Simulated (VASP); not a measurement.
Set up this calculation in VASP 6.6.1, as the native input.

- Task: relaxation of cell and atoms
- Functional: PBE
- Potentials or basis: VASP PAW PBE potentials, release 64 (Mn_pv, Sb)
- Cutoff: 600 eV
- k mesh: 12 × 12 × 8
- Occupations: gaussian, width 0.05 eV
- Spin: no spin polarisation
- Dipole correction: no
- Further INCAR settings: ALGO = Normal; EDIFF = 1e-06; IBRION = 2; EDIFFG = -0.01; NSW = 50; ISIF = 3

The structure of MnSb lies in POSCAR:

```
MnSb
1.0
    4.1185275600      0.0000000000      0.0000000000
   -2.0592637800      3.5667494931      0.0000000000
    0.0000000000      0.0000000000      4.8044609997
Mn Sb
2 2
Direct
    0.0000000000      0.0000000000      0.0000000000
    0.0000000000      0.0000000000      0.5000000000
    0.3333333333      0.6666666667      0.2500000000
    0.6666666667      0.3333333333      0.7500000000
```

One way to write it, as run:

INCAR

```
PREC = Accurate ; ENCUT = 600
EDIFF = 1E-6 ; ISMEAR = 0
SIGMA = 0.05 ; LREAL = F
LASPH = T ; NELM = 60
ALGO = Normal ; ISIF = 3
LWAVE = F ; LCHARG = F
GGA = PE ; IBRION = 2
NSW = 50 ; EDIFFG = -0.01
```

KPOINTS

```
regular mesh
0
Gamma
  12 12 8
```

Potentials or basis: VASP PAW PBE potentials, release 64 (Mn_pv, Sb).

Launch:

```sh
$ cat potpaw_PBE.64/Mn_pv/POTCAR potpaw_PBE.64/Sb/POTCAR > POTCAR
$ mpirun -np 1 vasp_std > vasp.out
```

It gave:

```json
{"Relaxed volume": "17.62 Å³/atom", "Relaxed cell": "a = 4.114 Å, b = 4.114 Å, c = 4.808 Å, α = 90.00°, β = 90.00°, γ = 120.00°", "Space group after relaxing (to 0.1 Å)": "P6_3/mmc (No. 194)", "Energy gained by relaxing": "0.0 meV/atom", "Ionic steps": "8", "Pressure after relaxing": "0.0 GPa", "Band gap on the k mesh": "zero (bands 18 and 19 overlap by 0.96 eV)"}
```

Caveat: spin-orbit coupling is left out, which moves the levels of the heavy elements; the run has no spin polarisation.

It took 7.4 min on 1 thread of AMD EPYC 9R45 96-Core Processor (Zen 5) (shared host), peak memory 0.32 GiB.
